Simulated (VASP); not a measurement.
Wanted: the native input for a VASP 6.6.1 run.

- Task: single point
- Functional: r2SCAN
- Potentials or basis: VASP PAW PBE potentials, release 64 (B, N)
- Cutoff: 660 eV
- k mesh: 9 × 9 × 4
- Occupations: gaussian, width 0.1 eV
- Spin: no spin polarisation
- Dipole correction: no
- Further INCAR settings: ALGO = Normal; EDIFF = 1e-06; NBANDS = 16

The system is BN.

```
CELL_PARAMETERS angstrom
2.54000 0.00000 0.00000
-1.27000 2.19970 0.00000
0.00000 0.00000 4.20000
ATOMIC_POSITIONS crystal
B 0.33333 0.66667 0.00000
B 0.66667 0.33333 0.50000
N 0.33333 0.66667 0.37700
N 0.66667 0.33333 0.87700
```

The input as run:

POSCAR

```
BN
1.0
    2.5400000000      0.0000000000      0.0000000000
   -1.2700000000      2.1997045000      0.0000000000
    0.0000000000      0.0000000000      4.2000000000
B N
2 2
Direct
    0.3333333000      0.6666667000      0.0000000000
    0.6666667000      0.3333333000      0.5000000000
    0.3333333000      0.6666667000      0.3770000000
    0.6666667000      0.3333333000      0.8770000000
```

INCAR.step1

```
SYSTEM = BN
PREC = Accurate ; ENCUT = 660
ISMEAR = 0 ; SIGMA = 0.1
LREAL = .False. ; LASPH = .True.
NELM = 120 ; NBANDS = 16
GGA = PE ; ALGO = Normal
EDIFF = 1E-5 ; LWAVE = .True.
LCHARG = .False. ; GGA_COMPAT = .False.
```

INCAR.step2

```
SYSTEM = BN
PREC = Accurate ; ENCUT = 660
EDIFF = 1E-6 ; ISMEAR = 0
SIGMA = 0.1 ; LREAL = .False.
LASPH = .True. ; NELM = 120
ALGO = Normal ; ISIF = 2
LWAVE = .False. ; LCHARG = .False.
METAGGA = R2SCAN ; LMIXTAU = .True.
NBANDS = 16 ; ISTART = 1
GGA_COMPAT = .False.
```

KPOINTS

```
regular mesh
0
Gamma
  9 9 4
  0 0 0
```

Potentials or basis: VASP PAW PBE potentials, release 64 (B, N).

The run is started by

```bash
$ cat potpaw_PBE.64/B/POTCAR potpaw_PBE.64/N/POTCAR > POTCAR
$ cp INCAR.step1 INCAR
$ mpirun -np 1 vasp_std > vasp.out
$ cp INCAR.step2 INCAR
$ mpirun -np 1 vasp_std > vasp.out
```

Results of the run:

```json
{
  "Pressure": "3.3 GPa",
  "Largest force": "0.242 eV/Å",
  "Band gap on the k mesh": "5.88 eV (least direct gap 9.07 eV)"
}
```

Caveat: the cell stands under pressure; the PAW data sets were made with another functional, which shifts forces and pressure a little.

Run time: 62 s on 1 thread of Intel Xeon 8481C, on a shared host, peak memory 0.16 GiB.
